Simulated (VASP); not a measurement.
# FeO (rock salt type) (Fm-3m) in VASP: further runs

Runs on FeO (rock salt type). Level: PBE. Tasks: single point.

Everything below comes from runs of VASP 6.6.1. Logs are shortened: lines on timing, memory, paths and dates and some standing lists are left out, and cuts for length are marked.

## (1) The cell of the first run

The structure is cubic, space group Fm-3m (No. 225). Conventional cell: a = 4.037 Å, b = 4.037 Å, c = 4.037 Å, α = 90.00°, β = 90.00°, γ = 90.00°. Fe (site symmetry m-3m) has 6 O at 2.02 Å within 2.7 Å. Within 2.7 Å of O (site symmetry m-3m) lie 6 Fe at 2.02 Å.

## (2) Single point, PBE

File INCAR:

```
PREC = Accurate
ENCUT = 520
EDIFF = 1E-7
ISMEAR = -1
SIGMA = 0.06122561905347299
LREAL = F
LASPH = T
NELM = 100
ALGO = Normal
ISIF = 2
LWAVE = F
LCHARG = F
GGA = PE
NBANDS = 14
```

File KPOINTS:

```
Automatic mesh
0
Gamma
  46 46 46
```

File POSCAR:

```
FeO
1.0
    0.0000000000      2.0185887625      2.0185887625
    2.0185887625      0.0000000000      2.0185887625
    2.0185887625      2.0185887625      0.0000000000
Fe O
1 1
Direct
    0.0000000000      0.0000000000      0.0000000000
    0.5000000000      0.5000000000      0.5000000000
```

Potentials or basis: VASP PAW PBE potentials, release 64 (Fe, O).

Launch:

```bash
$ cat potpaw_PBE.64/Fe/POTCAR potpaw_PBE.64/O/POTCAR > POTCAR
$ mpirun -np 1 vasp_std > vasp.out
```

OUTCAR:

```text
PREC = Accurate
   ENCUT = 520
   EDIFF = 1E-7
   ISMEAR = -1
   LREAL = F
   LASPH = T
   NELM = 100
   ISIF = 2
   GGA = PE

 ion  position               nearest neighbor table
   1  0.000  0.000  0.000-   2 2.02   2 2.02   2 2.02   2 2.02   2 2.02   2 2.02
   2  0.500  0.500  0.500-   1 2.02   1 2.02   1 2.02   1 2.02   1 2.02   1 2.02

  LATTYP: Found a face centered cubic cell.
 ALAT       =     4.0371775250

  Lattice vectors:

 A1 = (   0.0000000000,   2.0185887625,   2.0185887625)
 A2 = (   2.0185887625,   0.0000000000,   2.0185887625)
 A3 = (   2.0185887625,   2.0185887625,   0.0000000000)

Analysis of symmetry for initial positions (statically):
[... 6 lines left out ...]

 Subroutine GETGRP returns: Found 48 space group operations
 (whereof 48 operations were pure point group operations)
 out of a pool of 48 trial point group operations.

The static configuration has the point symmetry O_h .

Analysis of symmetry for dynamics (positions and initial velocities):
[... 6 lines left out ...]

 Subroutine GETGRP returns: Found 48 space group operations
 (whereof 48 operations were pure point group operations)
 out of a pool of 48 trial point group operations.

The dynamic configuration has the point symmetry O_h .

 Subroutine INISYM returns: Found 48 space group operations
 (whereof 48 operations are pure point group operations),
 and found     1 'primitive' translations

----------------------------------------------------------------------------------------

                                     Primitive cell

  volume of cell :      16.4503

  direct lattice vectors                    reciprocal lattice vectors
     0.000000000  2.018588762  2.018588762    -0.247697802  0.247697802  0.247697802
     2.018588762  0.000000000  2.018588762     0.247697802 -0.247697802  0.247697802
     2.018588762  2.018588762  0.000000000     0.247697802  0.247697802 -0.247697802

  length of vectors
     2.854715605  2.854715605  2.854715605     0.429025178  0.429025178  0.429025178

  position of ions in fractional coordinates (direct lattice)
     0.000000000  0.000000000  0.000000000
     0.500000000  0.500000000  0.500000000

  ion indices of the primitive-cell ions
   primitive index   ion index
                 1           1
                 2           2

----------------------------------------------------------------------------------------

 KPOINTS: Automatic mesh

Automatic generation of k-mesh.
 Grid dimensions read from file:
 generate k-points for:   46   46   46

 Generating k-lattice:

  Cartesian coordinates                     Fractional coordinates (reciprocal lattice)
    -0.005384735  0.005384735  0.005384735     0.021739130  0.000000000  0.000000000
     0.005384735 -0.005384735  0.005384735     0.000000000  0.021739130  0.000000000
     0.005384735  0.005384735 -0.005384735     0.000000000  0.000000000  0.021739130

  Length of vectors
     0.009326634  0.009326634  0.009326634

  Shift w.r.t. Gamma in fractional coordinates (k-lattice)
     0.000000000  0.000000000  0.000000000

 Subroutine IBZKPT returns following result:
 ===========================================

 Found   2456 irreducible k-points:

 Following reciprocal coordinates:
            Coordinates               Weight
  0.000000  0.000000  0.000000      1.000000
  0.021739  0.000000  0.000000      8.000000
  0.043478  0.000000  0.000000      8.000000
  0.065217  0.000000  0.000000      8.000000
  0.086957  0.000000  0.000000      8.000000
  0.108696  0.000000  0.000000      8.000000
[... 16 lines left out ...]
  0.478261  0.000000  0.000000      8.000000
  0.500000  0.000000  0.000000      4.000000
 [... further k-points ...]
   k-points           NKPTS =   2456   k-points in BZ     NKDIM =   2456   number of bands    NBANDS=     14
   number of dos      NEDOS =    301   number of ions     NIONS =      2
   total plane-waves  NPLWV =  13824
   dimension x,y,z NGX =    24 NGY =   24 NGZ =   24
   dimension x,y,z NGXF=    48 NGYF=   48 NGZF=   48
   ions per type =               1   1
   NGX,Y,Z   is equivalent  to a cutoff of  13.98, 13.98, 13.98 a.u.
   NGXF,Y,Z  is equivalent  to a cutoff of  27.95, 27.95, 27.95 a.u.
 SYSTEM =  unknown system
   PREC   = accura    normal or accurate (medium, high low for compatibility)
   ISTART =      0    job   : 0-new  1-cont  2-samecut
   ICHARG =      2    charge: 1-file 2-atom 10-const
   ISPIN  =      1    spin polarized calculation?
   LNONCOLLINEAR =      F non collinear calculations
   LSORBIT =      F    spin-orbit coupling
   LASPH  =      T    aspherical Exc in radial PAW
   ENCUT  =  520.0 eV  38.22 Ry    6.18 a.u.   5.31  5.31  5.31*2*pi/ulx,y,z
   NELM   =    100;   NELMIN=  2; NELMDL= -5     # of ELM steps
   EDIFF  = 0.1E-06   stopping-criterion for ELM
   LREAL  =      F    real-space projection
   EDIFFG = 0.1E-05   stopping-criterion for IOM
   NSW    =      0    number of steps for IOM
   IBRION =     -1    ionic relax: 0-MD 1-quasi-New 2-CG
   NFREE  =      0    steps in history (QN), initial steepest desc. (CG)
   ISIF   =      2    stress and relaxation
   ISYM   =      2    0-nonsym 1-usesym 2-fastsym
   POTIM  = 0.5000    time-step for ionic-motion
   TEBEG  =    0.0;   TEEND  =   0.0 temperature during run
   PSTRESS=    0.0 pullay stress
   NELECT =      14.0000    total number of electrons
   NUPDOWN=      -1.0000    fix difference up-down
   EMIN   =  10.00;   EMAX   =-10.00  energy-range for DOS
   EFERMI =   0.00;   METHOD = LEGACY
   ISMEAR =    -1;   SIGMA  =   0.06  broadening in eV -4-tet -1-fermi 0-gaus
   EFERMI_NEDOS =   21; number of points for ismear=-14 and -15
   IALGO  =     38    algorithm
   IMIX   =      4    mixing-type and parameters
     AMIX     =   0.40;   BMIX     =  1.00
     AMIX_MAG =   1.60;   BMIX_MAG =  1.00
  volume/ion in A,a.u.               =       8.23        55.51
  Fermi-wavevector in a.u.,A,eV,Ry     =   1.551409  2.931738 32.747456  2.406870
  Thomas-Fermi vector in A             =   2.655933
   LORBIT       =      0    0 simple, 1 ext, 2 COOP (PROOUT), +10 PAW based schemes
   GGA     = PE    functional components
   LHFCALC =     F    Hartree Fock is set to
   AEXX    =    0.0000 exact exchange contribution
   IVDW    =     0    specifies the selected vdW correction
   LEPSILON=     F    determine dielectric tensor
   LRPA    =     F    only Hartree local field effects (RPA)
 non-spin polarized calculation
  energy-cutoff  :      520.00
  volume of cell :       16.45
 maximum number of plane-waves:       459
 NGX is ok and might be reduce to    24
   NGX = 11   NGY = 11   NGZ = 11

 number of electron      13.9999994 magnetization

 Free energy of the ion-electron system (eV)
  ---------------------------------------------------
  ext. energy  EPLUGINS =         0.00000000
  ---------------------------------------------------
  free energy    TOTEN  =       -13.78640745 eV

  energy without entropy =      -13.72368296  energy(sigma->0) =      -13.75504521

 E-fermi :   7.9559     XC(G=0): -13.3604

 val. band max:        7.9558045755   @ k =  -0.3043   0.3913   0.1522
 cond. band min:       7.9558896614   @ k =   0.4783   0.3696   0.0870
 fundamental gap:      0.0000850860
 Fermi energy:         7.9558808815

 k-point     1 :       0.0000    0.0000    0.0000
  band No.  band energies     occupation
      1     -14.3437      2.00000
      2       3.4765      2.00000
      3       3.4765      2.00000
      4       3.4765      2.00000
      5       6.1353      2.00000
      6       6.1355      2.00000
      7       6.1355      2.00000
      8       6.8094      2.00000
      9       6.8096      2.00000
     10      10.1003      0.00000
     11      24.7864      0.00000
     12      27.8818      0.00000
     13      27.8818      0.00000
     14      27.8818      0.00000

 k-point     2 :       0.0217    0.0000    0.0000
  band No.  band energies     occupation
      1     -14.3371      2.00000
      2       3.4337      2.00000
      3       3.4532      2.00000
      4       3.4532      2.00000
      5       6.1438      2.00000
      6       6.1439      2.00000
      7       6.1483      2.00000
      8       6.8337      2.00000
      9       6.8339      2.00000
     10      10.1321      0.00000
     11      24.7253      0.00000
     12      27.8727      0.00000
     13      27.8727      0.00000
     14      27.9194      0.00000

 k-point     3 :       0.0435    0.0000    0.0000
  band No.  band energies     occupation
      1     -14.3178      2.00000
      2       3.3100      2.00000
      3       3.3859      2.00000
      4       3.3860      2.00000
      5       6.1678      2.00000
      6       6.1679      2.00000
      7       6.1842      2.00000
      8       6.9053      2.00000
      9       6.9055      2.00000
     10      10.2255      0.00000
     11      24.5510      0.00000
     12      27.8440      0.00000
     13      27.8440      0.00000
     14      28.0245      0.00000
[... 324 lines left out ...]
 k-point    23 :       0.4783    0.0000    0.0000
  band No.  band energies     occupation
      1     -12.7178      2.00000
      2      -1.8921      2.00000
      3       0.9557      2.00000
      4       0.9558      2.00000
      5       7.5276      1.99817
      6       7.5277      1.99817
      7       7.8639      1.63580
      8      10.2319      0.00000
      9      10.2320      0.00000
     10      13.3968      0.00000
     11      19.2451      0.00000
     12      23.0571      0.00000
     13      23.0571      0.00000
     14      31.6051      0.00000

 k-point    24 :       0.5000    0.0000    0.0000
  band No.  band energies     occupation
      1     -12.7085      2.00000
      2      -1.9124      2.00000
      3       0.9481      2.00000
      4       0.9482      2.00000
      5       7.5345      1.99795
      6       7.5347      1.99795
      7       7.8767      1.56946
      8      10.2450      0.00000
      9      10.2451      0.00000
     10      13.3894      0.00000
     11      19.2439      0.00000
     12      23.0330      0.00000
     13      23.0330      0.00000
     14      31.6305      0.00000

 [... further k-points ...]
[... 5 lines left out ...]
  --------------------------------------------------------------------------------------
  -------------------------------------------------------------------------------------
  Total        1.2638982      1.2638982      1.2638982     -0.0000000      0.0000000     -0.0000000
  in kB      123.0974711    123.0974711    123.0974711     -0.0000000      0.0000000     -0.0000000
  external PRESSURE =     123.0974711 kB  Pullay stress =       0.0000000 kB

 VOLUME and BASIS-vectors are now :
 -----------------------------------------------------------------------------
  energy-cutoff  :      520.00
  volume of cell :       16.45
      direct lattice vectors                 reciprocal lattice vectors
     0.000000000  2.018588762  2.018588762    -0.247697802  0.247697802  0.247697802
     2.018588762  0.000000000  2.018588762     0.247697802 -0.247697802  0.247697802
     2.018588762  2.018588762  0.000000000     0.247697802  0.247697802 -0.247697802

 POSITION                                       TOTAL-FORCE (eV/Angst)
 -----------------------------------------------------------------------------------
      0.00000      0.00000      0.00000        -0.000000      0.000000     -0.000000
      2.01859      2.01859      2.01859         0.000000      0.000000      0.000000
 -----------------------------------------------------------------------------------
    total drift:                                0.000000     -0.000000     -0.000000

  FREE ENERGIE OF THE ION-ELECTRON SYSTEM (eV)
  ---------------------------------------------------
  free  energy   TOTEN  =       -13.7864074510 eV

  energy  without entropy=      -13.7236829610  energy(sigma->0) =      -13.75504521
```

It took 9.3 min on 1 thread of Oxide Virtual Turin-like, shared host; peak memory 0.63 GiB.

What came out:

```
Free energy            : -13.7864 eV
Pressure               : 12.3 GPa
Band gap on the k mesh : zero (band 7 reaches 7.99 eV, above the bottom of band 8 at 6.81 eV)
```

Levels at points of the mesh, in eV from the Fermi level:
```
           k point  band 5  band 6  band 7  band 8  band 9  band 10
(0.00, 0.00, 0.00)   -1.82   -1.82   -1.82   -1.15   -1.15     2.14
(0.50, 0.00, 0.00)   -0.42   -0.42   -0.08    2.29    2.29     5.43
(0.50, 0.50, 0.00)   -3.47   -0.49    0.03    0.03    0.37     8.16
```

Caveat: the run has no spin polarisation; semilocal functionals often make such compounds metallic where correlation or magnetic order opens a gap, which also shifts bond lengths.

## (3) Single point, PBE

This run uses another cell than the first one, of 8.40 Å³/atom, 1.021 times its volume.

File INCAR:

```
SYSTEM = FeO
PREC = Accurate
ENCUT = 520
EDIFF = 1E-7
ISMEAR = -1
SIGMA = 0.06122561905347299
LREAL = .False.
LASPH = .True.
NELM = 60
ALGO = Normal
ISIF = 2
LWAVE = .False.
LCHARG = .False.
GGA = PE
NBANDS = 14
```

File KPOINTS:

```
regular mesh
0
Gamma
  46 46 46
  0 0 0
```

File POSCAR:

```
FeO
1.0
    0.0000000000      2.0325105043      2.0325105043
    2.0325105043      0.0000000000      2.0325105043
    2.0325105043      2.0325105043      0.0000000000
Fe O
1 1
Direct
    0.0000000000      0.0000000000      0.0000000000
    0.5000000000      0.5000000000      0.5000000000
```

Potentials or basis: VASP PAW PBE potentials, release 64 (Fe, O).

Launch:

```bash
$ cat potpaw_PBE.64/Fe/POTCAR potpaw_PBE.64/O/POTCAR > POTCAR
$ mpirun -np 1 vasp_std > vasp.out
```

OUTCAR:

```text
SYSTEM = FeO
   PREC = Accurate
   ENCUT = 520
   EDIFF = 1E-7
   ISMEAR = -1
   LREAL = .False.
   LASPH = .True.
   NELM = 60
   ISIF = 2
   GGA = PE

 ion  position               nearest neighbor table
   1  0.000  0.000  0.000-   2 2.03   2 2.03   2 2.03   2 2.03   2 2.03   2 2.03
   2  0.500  0.500  0.500-   1 2.03   1 2.03   1 2.03   1 2.03   1 2.03   1 2.03

  LATTYP: Found a face centered cubic cell.
 ALAT       =     4.0650210086

  Lattice vectors:

 A1 = (   0.0000000000,   2.0325105043,   2.0325105043)
 A2 = (   2.0325105043,   0.0000000000,   2.0325105043)
 A3 = (   2.0325105043,   2.0325105043,   0.0000000000)

Analysis of symmetry for initial positions (statically):
[... 6 lines left out ...]

 Subroutine GETGRP returns: Found 48 space group operations
 (whereof 48 operations were pure point group operations)
 out of a pool of 48 trial point group operations.

The static configuration has the point symmetry O_h .

Analysis of symmetry for dynamics (positions and initial velocities):
[... 6 lines left out ...]

 Subroutine GETGRP returns: Found 48 space group operations
 (whereof 48 operations were pure point group operations)
 out of a pool of 48 trial point group operations.

The dynamic configuration has the point symmetry O_h .

 Subroutine INISYM returns: Found 48 space group operations
 (whereof 48 operations are pure point group operations),
 and found     1 'primitive' translations

----------------------------------------------------------------------------------------

                                     Primitive cell

  volume of cell :      16.7930

  direct lattice vectors                    reciprocal lattice vectors
     0.000000000  2.032510504  2.032510504    -0.246001189  0.246001189  0.246001189
     2.032510504  0.000000000  2.032510504     0.246001189 -0.246001189  0.246001189
     2.032510504  2.032510504  0.000000000     0.246001189  0.246001189 -0.246001189

  length of vectors
     2.874403921  2.874403921  2.874403921     0.426086557  0.426086557  0.426086557

  position of ions in fractional coordinates (direct lattice)
     0.000000000  0.000000000  0.000000000
     0.500000000  0.500000000  0.500000000

  ion indices of the primitive-cell ions
   primitive index   ion index
[... 99 lines left out ...]
   GGA     = PE    functional components
   LHFCALC =     F    Hartree Fock is set to
   AEXX    =    0.0000 exact exchange contribution
   IVDW    =     0    specifies the selected vdW correction
   LEPSILON=     F    determine dielectric tensor
   LRPA    =     F    only Hartree local field effects (RPA)
 non-spin polarized calculation
  energy-cutoff  :      520.00
  volume of cell :       16.79
 maximum number of plane-waves:       467
 NGX is ok and might be reduce to    24
   NGX = 11   NGY = 11   NGZ = 11

 number of electron      13.9999993 magnetization

 Free energy of the ion-electron system (eV)
  ---------------------------------------------------
  ext. energy  EPLUGINS =         0.00000000
  ---------------------------------------------------
  free energy    TOTEN  =       -13.80684201 eV

  energy without entropy =      -13.74230608  energy(sigma->0) =      -13.77457404

 E-fermi :   7.6798     XC(G=0): -13.2373

 val. band max:        7.6798125538   @ k =  -0.4130   0.3696   0.1087
 cond. band min:       7.6798392986   @ k =  -0.4565   0.3696   0.0435
 fundamental gap:      0.0000267448
 Fermi energy:         7.6798238791

 k-point     1 :       0.0000    0.0000    0.0000
  band No.  band energies     occupation
      1     -14.4103      2.00000
      2       3.2951      2.00000
      3       3.2951      2.00000
      4       3.2951      2.00000
      5       5.9244      2.00000
      6       5.9245      2.00000
      7       5.9246      2.00000
      8       6.5752      2.00000
      9       6.5754      2.00000
     10       9.6835      0.00000
     11      24.4516      0.00000
     12      27.4136      0.00000
     13      27.4136      0.00000
     14      27.4136      0.00000
[... 377 lines left out ...]
      1     -12.8411      2.00000
      2      -1.9803      2.00000
      3       0.8389      2.00000
      4       0.8390      2.00000
      5       7.2726      1.99742
      6       7.2727      1.99741
      7       7.6013      1.56604
      8       9.9016      0.00000
      9       9.9017      0.00000
     10      13.0617      0.00000
     11      18.7471      0.00000
     12      22.6035      0.00000
     13      22.6035      0.00000
     14      31.0293      0.00000

 [... further k-points ...]
[... 5 lines left out ...]
  --------------------------------------------------------------------------------------
  -------------------------------------------------------------------------------------
  Total        0.6785813      0.6785813      0.6785813      0.0000000      0.0000000      0.0000000
  in kB       64.7416969     64.7416969     64.7416969      0.0000000      0.0000000      0.0000000
  external PRESSURE =      64.7416969 kB  Pullay stress =       0.0000000 kB

 VOLUME and BASIS-vectors are now :
 -----------------------------------------------------------------------------
  energy-cutoff  :      520.00
  volume of cell :       16.79
      direct lattice vectors                 reciprocal lattice vectors
     0.000000000  2.032510504  2.032510504    -0.246001189  0.246001189  0.246001189
     2.032510504  0.000000000  2.032510504     0.246001189 -0.246001189  0.246001189
     2.032510504  2.032510504  0.000000000     0.246001189  0.246001189 -0.246001189

 POSITION                                       TOTAL-FORCE (eV/Angst)
 -----------------------------------------------------------------------------------
      0.00000      0.00000      0.00000         0.000000     -0.000000     -0.000000
      2.03251      2.03251      2.03251        -0.000000      0.000000      0.000000
 -----------------------------------------------------------------------------------
    total drift:                                0.000000     -0.000000     -0.000000

  FREE ENERGIE OF THE ION-ELECTRON SYSTEM (eV)
  ---------------------------------------------------
  free  energy   TOTEN  =       -13.8068420091 eV

  energy  without entropy=      -13.7423060762  energy(sigma->0) =      -13.77457404
```

stdout:

```text
POSCAR found type information on POSCAR FeO
 POSCAR found :  2 types and       2 ions
 scaLAPACK will be used
 LDA part: xc-table for (Slater+PW92), standard interpolation
 POSCAR, INCAR and KPOINTS ok, starting setup
 FFT: planning ... GRIDC
 FFT: planning ... GRID_SOFT
 FFT: planning ... GRID
 WAVECAR not read
 entering main loop
```

It took 11 min on 1 thread of Oxide Virtual Turin-like, shared host; peak memory 0.64 GiB.

What came out:

* Free energy: -13.8068 eV
* Pressure: 6.5 GPa
* Band gap on the k mesh: zero (band 7 reaches 7.71 eV, above the bottom of band 8 at 6.58 eV)

Caveat: the run has no spin polarisation; semilocal functionals often make such compounds metallic where correlation or magnetic order opens a gap, which also shifts bond lengths. With open d or f shells a metallic result of PBE can be an artefact of self-interaction; +U or a hybrid may open a gap.
